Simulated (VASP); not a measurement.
A run of VASP 6.6.1 is set up as follows.

POSCAR

```
Si
1.0
    1.9159541788      3.3185299827      0.0000000000
    0.0000000000      0.0000000000      6.3418199365
    5.7478625365     -3.3185299826      0.0000000000
Si
8
Direct
    0.5000000000      0.0630908785      0.8333333333
    0.0000000000      0.0630908785      0.3333333333
    0.5000000000      0.5630908785      0.1666666667
    0.0000000000      0.5630908785      0.6666666667
    0.5000000000      0.4369091215      0.8333333333
    0.0000000000      0.4369091215      0.3333333333
    0.5000000000      0.9369091215      0.1666666667
    0.0000000000      0.9369091215      0.6666666667
```

The input INCAR.step1:

```
SYSTEM = Si
ALGO = Normal
EDIFF = 1E-5
ENCUT = 550
GGA = PE
GGA_COMPAT = .False.
ISMEAR = 0
LASPH = .True.
LCHARG = .False.
LREAL = .False.
LWAVE = .True.
NBANDS = 26
NELM = 120
PREC = Accurate
SIGMA = 0.1
```

INCAR.step2

```
SYSTEM = Si
ALGO = Normal
EDIFF = 1E-6
ENCUT = 550
GGA_COMPAT = .False.
ISIF = 2
ISMEAR = 0
ISTART = 1
LASPH = .True.
LCHARG = .False.
LMIXTAU = .True.
LREAL = .False.
LWAVE = .False.
METAGGA = R2SCAN
NBANDS = 26
NELM = 120
PREC = Accurate
SIGMA = 0.1
```

Contents of KPOINTS:

```
k-points
0
Gamma
  8 6 6
  0 0 0
```

Potentials or basis: VASP PAW PBE potentials, release 64 (Si).

Command:

```console
$ cat potpaw_PBE.64/Si/POTCAR > POTCAR
$ cp INCAR.step1 INCAR
$ mpirun -np 1 vasp_std > vasp.out
$ cp INCAR.step2 INCAR
$ mpirun -np 1 vasp_std > vasp.out
```

Q: Predict the largest force.

A: 0.004 eV/Å.

Q: What does it give for the band gap on the k mesh?

A: 0.62 eV.

Q: Estimate the pressure.

A: -0.2 GPa.

Forces in eV/Å, atoms in the order of the input:
```
Si  -0.001  0.000 -0.004
Si  -0.001  0.000 -0.004
Si   0.001  0.000 -0.004
Si   0.001  0.000 -0.004
Si  -0.001  0.000  0.004
Si  -0.001  0.000  0.004
Si   0.001  0.000  0.004
Si   0.001  0.000  0.004
```

Caveat: the PAW data sets were made with another functional, which shifts forces and pressure a little. A k mesh can miss the band edges.

Timing: the r2SCAN single point behind this (8 atoms in its input) took 23 min of wall time on one MPI rank of virtual AMD Turin. The host was shared with other jobs, which can slow a run.
